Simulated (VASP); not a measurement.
# B13N12 (a cell with a defect) in VASP: further runs

Aim: see how the results for B13N12 (a cell with a defect) move with the level of theory and the settings. Levels: PBEsol, r2SCAN. Tasks: single point.

All numbers are computed with VASP 6.6.1; they aren't measurements. Logs are shortened: lines on timing, memory, paths and dates and some standing lists are left out, and cuts for length are marked.

### Step 1. The cell of the first run

The cell holds a defect, 25 atoms: a = 5.099 Å, b = 5.099 Å, c = 7.649 Å, α = 60.00°, β = 60.00°, γ = 60.00°.

### Step 2. Single point, PBEsol, collinear spin

INCAR reads:

```
PREC = Accurate ; ENCUT = 520
EDIFF = 1E-6 ; ISMEAR = -1
SIGMA = 0.05 ; LREAL = F
LASPH = T ; NELM = 200
ALGO = Normal ; ISIF = 2
LWAVE = F ; LCHARG = F
ISPIN = 2 ; MAGMOM = 0 0 0.167 0 0 0 0 0 0 0 0 0 0.167 0 0 0.167 0 0.167 0 0 0.167 0 0 0.167 0
LORBIT = 11 ; GGA = PS
NELECT = 97.0 ; ISYM = 0
NBANDS = 72 ; GGA_COMPAT = F
```

KPOINTS reads:

```
Automatic mesh
0
Gamma
  1 1 1
  0.25 0.25 0.25
```

POSCAR reads:

```
B13N12
1.0
    0.0000000000      3.6057950000      3.6057950000
    3.6057950000      0.0000000000      3.6057950000
    5.4086930000      5.4086930000      0.0000000000
B N
13 12
Direct
    0.9976570000      0.9959630000      0.0007890000
    0.0000840000      0.9983670000      0.6691030000
    0.4662260000      0.4645390000      0.2572920000
    0.0100070000      0.0083110000      0.3245040000
    0.5007120000      0.4990200000      0.9867530000
    0.5058040000      0.5041010000      0.6771720000
    0.0045160000      0.4977280000      0.9948370000
    0.4927000000      0.0014840000      0.3274360000
    0.0013570000      0.4901790000      0.6785540000
    0.4994400000      0.0028170000      0.9948320000
    0.0031700000      0.4910240000      0.3274230000
    0.4918700000      0.9996590000      0.6785620000
    0.4656020000      0.4638920000      0.4594830000
    0.1262810000      0.1245810000      0.0823280000
    0.1260520000      0.1243670000      0.7524410000
    0.6429650000      0.6412710000      0.4247880000
    0.1254270000      0.1237350000      0.4154160000
    0.6363010000      0.6346010000      0.0564820000
    0.6348750000      0.6331800000      0.7448220000
    0.1240080000      0.6252920000      0.0804100000
    0.6240040000      0.1437350000      0.4126550000
    0.1330020000      0.6281230000      0.7498750000
    0.6269830000      0.1223070000      0.0804140000
    0.1454210000      0.6223150000      0.4126690000
    0.6298290000      0.1313170000      0.7498660000
```

Potentials or basis: VASP PAW PBE potentials, release 64 (B, N).

Launch:

```
> cat potpaw_PBE.64/B/POTCAR potpaw_PBE.64/N/POTCAR > POTCAR
> mpirun -np 1 vasp_std > vasp.out
```

OUTCAR:

```text
PREC = Accurate
   ENCUT = 520
   EDIFF = 1E-6
   ISMEAR = -1
   LREAL = F
   LASPH = T
   NELM = 200
   ISIF = 2
   ISPIN = 2
   LORBIT = 11
   GGA = PS
   NELECT = 97.0
   ISYM = 0

 ion  position               nearest neighbor table
   1  0.998  0.996  0.001-  20 1.54  23 1.54  15 1.55  14 1.58
   2  0.000  0.998  0.669-  22 1.54  25 1.54  15 1.57  17 1.58
   3  0.466  0.465  0.257-  18 1.40  13 1.54  21 1.56  24 1.56   5 1.91   8 2.09  11 2.09
   4  0.010  0.008  0.325-  14 1.51  17 1.53  24 1.61  21 1.61
   5  0.501  0.499  0.987-  19 1.52  18 1.57  20 1.57  23 1.57   3 1.91
   6  0.506  0.504  0.677-  19 1.50  25 1.55  22 1.55  16 1.58  13 1.89
   7  0.005  0.498  0.995-  22 1.53  18 1.54  14 1.55  20 1.56
   8  0.493  0.001  0.327-  16 1.52  17 1.53  23 1.54  21 1.67   3 2.09
   9  0.001  0.490  0.679-  15 1.52  19 1.53  22 1.57  24 1.66  13 2.09
  10  0.499  0.003  0.995-  25 1.53  18 1.54  14 1.55  23 1.56
  11  0.003  0.491  0.327-  16 1.52  17 1.53  20 1.54  24 1.67   3 2.09
  12  0.492  1.000  0.679-  15 1.52  19 1.53  25 1.57  21 1.66  13 2.09
  13  0.466  0.464  0.459-  16 1.43   3 1.54  21 1.56  24 1.56   6 1.89  12 2.09   9 2.09
  14  0.126  0.125  0.082-   4 1.51   7 1.55  10 1.55   1 1.58
  15  0.126  0.124  0.752-   9 1.52  12 1.52   1 1.55   2 1.57
  16  0.643  0.641  0.425-  13 1.43  11 1.52   8 1.52   6 1.58
  17  0.125  0.124  0.415-   8 1.53  11 1.53   4 1.53   2 1.58
  18  0.636  0.635  0.056-   3 1.40   7 1.54  10 1.54   5 1.57
  19  0.635  0.633  0.745-   6 1.50   5 1.52  12 1.53   9 1.53
  20  0.124  0.625  0.080-   1 1.54  11 1.54   7 1.56   5 1.57
  21  0.624  0.144  0.413-  13 1.56   3 1.56   4 1.61  12 1.66   8 1.67
  22  0.133  0.628  0.750-   7 1.53   2 1.54   6 1.55   9 1.57
  23  0.627  0.122  0.080-   1 1.54   8 1.54  10 1.56   5 1.57
  24  0.145  0.622  0.413-  13 1.56   3 1.56   4 1.61   9 1.66  11 1.67
  25  0.630  0.131  0.750-  10 1.53   2 1.54   6 1.55  12 1.57

IMPORTANT INFORMATION: All symmetrisations will be switched off!
NOSYMM: (Re-)initialisation of all symmetry stuff for point group C_1.

----------------------------------------------------------------------------------------

                                     Primitive cell

  volume of cell :     140.6450

  direct lattice vectors                    reciprocal lattice vectors
     0.000000000  3.605795000  3.605795000    -0.138665676  0.138665676  0.138665676
     3.605795000  0.000000000  3.605795000     0.138665676 -0.138665676  0.138665676
     5.408693000  5.408693000  0.000000000     0.092443775  0.092443775 -0.092443775

  length of vectors
     5.099364192  5.099364192  7.649046995     0.240175996  0.240175996  0.160117316

  position of ions in fractional coordinates (direct lattice)
     0.997657000  0.995963000  0.000789000
     0.000084000  0.998367000  0.669103000
     0.466226000  0.464539000  0.257292000
     0.010007000  0.008311000  0.324504000
     0.500712000  0.499020000  0.986753000
     0.505804000  0.504101000  0.677172000
[... 17 lines left out ...]
     0.145421000  0.622315000  0.412669000
     0.629829000  0.131317000  0.749866000

  ion indices of the primitive-cell ions
   primitive index   ion index
                 1           1
                 2           2
                 3           3
                 4           4
                 5           5
                 6           6
[... 17 lines left out ...]
                24          24
                25          25

----------------------------------------------------------------------------------------

 KPOINTS: Automatic mesh

Automatic generation of k-mesh.
 Grid dimensions read from file:
 generate k-points for:    1    1    1

 Generating k-lattice:

  Cartesian coordinates                     Fractional coordinates (reciprocal lattice)
    -0.138665676  0.138665676  0.138665676     1.000000000  0.000000000  0.000000000
     0.138665676 -0.138665676  0.138665676     0.000000000  1.000000000  0.000000000
     0.092443775  0.092443775 -0.092443775     0.000000000  0.000000000  1.000000000

  Length of vectors
     0.240175996  0.240175996  0.160117316

  Shift w.r.t. Gamma in fractional coordinates (k-lattice)
     0.250000000  0.250000000  0.250000000

 Subroutine IBZKPT returns following result:
 ===========================================

 Found      1 irreducible k-points:

 Following reciprocal coordinates:
            Coordinates               Weight
  0.250000  0.250000  0.250000      2.000000
   k-points           NKPTS =      1   k-points in BZ     NKDIM =      1   number of bands    NBANDS=     72
   number of dos      NEDOS =    301   number of ions     NIONS =     25
   total plane-waves  NPLWV =  96000
   dimension x,y,z NGX =    40 NGY =   40 NGZ =   60
   dimension x,y,z NGXF=    80 NGYF=   80 NGZF=  120
   ions per type =              13  12
   NGX,Y,Z   is equivalent  to a cutoff of  13.04, 13.04, 13.04 a.u.
   NGXF,Y,Z  is equivalent  to a cutoff of  26.08, 26.08, 26.08 a.u.
 SYSTEM =  unknown system
   PREC   = accura    normal or accurate (medium, high low for compatibility)
   ISTART =      0    job   : 0-new  1-cont  2-samecut
   ICHARG =      2    charge: 1-file 2-atom 10-const
   ISPIN  =      2    spin polarized calculation?
   LNONCOLLINEAR =      F non collinear calculations
   LSORBIT =      F    spin-orbit coupling
   LASPH  =      T    aspherical Exc in radial PAW
   ENCUT  =  520.0 eV  38.22 Ry    6.18 a.u.   9.48  9.48 14.22*2*pi/ulx,y,z
   NELM   =    200;   NELMIN=  2; NELMDL= -5     # of ELM steps
   EDIFF  = 0.1E-05   stopping-criterion for ELM
   LREAL  =      F    real-space projection
   EDIFFG = 0.1E-04   stopping-criterion for IOM
   NSW    =      0    number of steps for IOM
   IBRION =     -1    ionic relax: 0-MD 1-quasi-New 2-CG
   NFREE  =      0    steps in history (QN), initial steepest desc. (CG)
   ISIF   =      2    stress and relaxation
   ISYM   =      0    0-nonsym 1-usesym 2-fastsym
   POTIM  = 0.5000    time-step for ionic-motion
   TEBEG  =    0.0;   TEEND  =   0.0 temperature during run
   PSTRESS=    0.0 pullay stress
   NELECT =      97.0000    total number of electrons
   NUPDOWN=      -1.0000    fix difference up-down
   EMIN   =  10.00;   EMAX   =-10.00  energy-range for DOS
   EFERMI =   0.00;   METHOD = LEGACY
   ISMEAR =    -1;   SIGMA  =   0.05  broadening in eV -4-tet -1-fermi 0-gaus
   EFERMI_NEDOS =   21; number of points for ismear=-14 and -15
   IALGO  =     38    algorithm
   IMIX   =      4    mixing-type and parameters
     AMIX     =   0.40;   BMIX     =  1.00
     AMIX_MAG =   1.60;   BMIX_MAG =  1.00
  volume/ion in A,a.u.               =       5.63        37.96
  Fermi-wavevector in a.u.,A,eV,Ry     =   1.446407  2.733314 28.464669  2.092094
  Thomas-Fermi vector in A             =   2.564479
   LORBIT       =     11    0 simple, 1 ext, 2 COOP (PROOUT), +10 PAW based schemes
   GGA     = PS    functional components
   LHFCALC =     F    Hartree Fock is set to
   AEXX    =    0.0000 exact exchange contribution
   IVDW    =     0    specifies the selected vdW correction
   LEPSILON=     F    determine dielectric tensor
   LRPA    =     F    only Hartree local field effects (RPA)
 spin polarized calculation
  energy-cutoff  :      520.00
  volume of cell :      140.65
 maximum number of plane-waves:      3786
 NGX is ok and might be reduce to    40

 number of electron      96.9999998 magnetization       0.9983496

 Free energy of the ion-electron system (eV)
  ---------------------------------------------------
  ext. energy  EPLUGINS =         0.00000000
  ---------------------------------------------------
  free energy    TOTEN  =      -232.83026274 eV

  energy without entropy =     -232.82957027  energy(sigma->0) =     -232.82991651

 E-fermi :  10.1814     XC(G=0): -13.1207

 val. band max:        9.8285174701   @ k =   0.2500   0.2500   0.2500
 cond. band min:      10.5343767641   @ k =   0.2500   0.2500   0.2500
 fundamental gap:      0.7058592940
 Fermi energy:        10.1814471197

 spin component 1

 k-point     1 :       0.2500    0.2500    0.2500
  band No.  band energies     occupation
      1     -12.8004      1.00000
      2     -10.6548      1.00000
      3     -10.1201      1.00000
      4      -9.6170      1.00000
      5      -9.2561      1.00000
      6      -8.7494      1.00000
[... 52 lines left out ...]
     59      16.7764      0.00000
     60      16.7822      0.00000
 Fermi energy:        10.1814471197

 spin component 2

 k-point     1 :       0.2500    0.2500    0.2500
  band No.  band energies     occupation
      1     -12.7002      1.00000
      2     -10.5741      1.00000
      3     -10.0445      1.00000
      4      -9.5592      1.00000
      5      -9.1939      1.00000
      6      -8.6878      1.00000
[... 52 lines left out ...]
     59      16.8561      0.00000
     60      16.9024      0.00000
 [bands above 60 left out]

------------------------ aborting loop because EDIFF is reached ----------------------------------------

  FORCE on cell =-STRESS in cart. coord.  units (eV):
  Direction    XX          YY          ZZ          XY          YZ          ZX
  --------------------------------------------------------------------------------------
  -------------------------------------------------------------------------------------
  Total        0.7233795      0.7217044    -14.4476677      3.3403687      2.6649596      2.6659251
  in kB        8.2404782      8.2213960   -164.5826059     38.0522724     30.3582562     30.3692550
  external PRESSURE =     -49.3735772 kB  Pullay stress =       0.0000000 kB

 VOLUME and BASIS-vectors are now :
 -----------------------------------------------------------------------------
  energy-cutoff  :      520.00
  volume of cell :      140.65
      direct lattice vectors                 reciprocal lattice vectors
     0.000000000  3.605795000  3.605795000    -0.138665676  0.138665676  0.138665676
     3.605795000  0.000000000  3.605795000     0.138665676 -0.138665676  0.138665676
     5.408693000  5.408693000  0.000000000     0.092443775  0.092443775 -0.092443775

 POSITION                                       TOTAL-FORCE (eV/Angst)
 -----------------------------------------------------------------------------------
      3.59551      3.60161      7.18859         0.004966      0.004613     -0.006388
      7.21888      3.61928      3.60021        -0.004408     -0.007100      0.009014
      3.06665      3.07273      3.35615        -0.038485     -0.039105     -0.011556
      1.78511      1.79123      0.06605         0.007627      0.007471     -0.027731
      7.13641      7.14251      3.60483        -0.007123     -0.006241     -0.010953
      5.48030      5.48644      3.64151        -0.006566     -0.007478     -0.007169
[... 17 lines left out ...]
      4.47594      2.75636      2.76830         0.030546     -0.035027     -0.019076
      4.52930      6.32683      2.74454        -0.003899     -0.013014      0.004034
 -----------------------------------------------------------------------------------
    total drift:                               -0.000122     -0.000201      0.000010

  FREE ENERGIE OF THE ION-ELECTRON SYSTEM (eV)
  ---------------------------------------------------
  free  energy   TOTEN  =      -232.8302627415 eV

  energy  without entropy=     -232.8295702713  energy(sigma->0) =     -232.82991651

 total charge

# of ion       s       p       d       tot
------------------------------------------
    1        0.663   1.360   0.000   2.024
    2        0.658   1.344   0.000   2.003
    3        0.709   1.518   0.000   2.227
    4        0.656   1.332   0.000   1.987
    5        0.665   1.385   0.000   2.049
    6        0.679   1.405   0.000   2.084
[... 17 lines left out ...]
   24        1.197   2.711   0.000   3.908
   25        1.200   2.771   0.000   3.971
--------------------------------------------------
tot         23.112  51.142   0.000  74.254

 magnetization (x)

# of ion       s       p       d       tot
------------------------------------------
    1        0.001   0.004   0.000   0.005
    2       -0.000   0.003   0.000   0.003
    3        0.019   0.188   0.000   0.207
    4        0.000   0.004   0.000   0.004
    5        0.003   0.005   0.000   0.008
    6        0.000   0.001   0.000   0.001
[... 17 lines left out ...]
   24        0.001   0.015   0.000   0.016
   25        0.006   0.016   0.000   0.022
--------------------------------------------------
tot          0.099   0.589   0.000   0.689
```

Wall time 67 s (1 thread of Intel Xeon (Emerald Rapids), shared host); peak memory 0.35 GiB.

What came out:

```
Free energy                                           : -232.8303 eV
Largest force                                         : 0.073 eV/Å
Net moment                                            : 1.00 μB per cell
Site moments                                          : B +0.01, +0.00, +0.21, -0.00, +0.23 (each value once); N +0.01, +0.00, +0.04, +0.03, +0.02 (each value once) μB
Valence electrons inside the program's atomic spheres : B 2.02, 2.00, 2.23, 1.99, 2.05, 2.08, 2.04, 1.98, 2.19 (each value once); N 3.97, 3.98, 4.03, 4.04, 4.02, 3.96, 3.91 (each value once)
```

Forces on the atoms (eV/Å):
```
B    0.005  0.005 -0.006
B   -0.004 -0.007  0.009
B   -0.038 -0.039 -0.012
B    0.008  0.007 -0.028
B   -0.007 -0.006 -0.011
B   -0.007 -0.007 -0.007
B    0.014 -0.003 -0.004
B    0.008  0.019  0.006
B   -0.003 -0.010  0.013
B   -0.002  0.013 -0.005
B    0.019  0.011  0.005
B   -0.010 -0.004  0.014
B    0.052  0.051  0.006
N   -0.009 -0.009  0.000
N   -0.002  0.000 -0.004
N   -0.008 -0.008  0.008
N    0.005  0.004 -0.010
N    0.005  0.005  0.036
N    0.005  0.005  0.013
N    0.002 -0.009  0.003
N   -0.035  0.033 -0.020
N   -0.015 -0.003  0.006
N   -0.009  0.002  0.004
N    0.031 -0.035 -0.019
N   -0.004 -0.013  0.004
```

Levels at points of the mesh, in eV from the Fermi level:
Spin up:
```tsv
k point	band 46	band 47	band 48	band 49	band 50	band 51	band 52	band 53
(0.25, 0.25, 0.25)	-3.88	-3.05	-2.79	-0.35	1.65	3.03	4.04	4.74
```
Spin down:
```tsv
k point	band 46	band 47	band 48	band 49	band 50	band 51
(0.25, 0.25, 0.25)	-3.81	-3.02	-2.73	0.35	2.26	3.23
```

Caveat: the k points lie up to 1.51 Å⁻¹ apart, too coarse for converged energies, forces and pressures; the cell carries a net charge on a neutralising background, which shifts energy and pressure; the cell is charged against a uniform background, so pressure and absolute levels hang on convention; the PAW data sets were made with another functional, which shifts forces and pressure a little.

(Continued in part 2 of 2.)
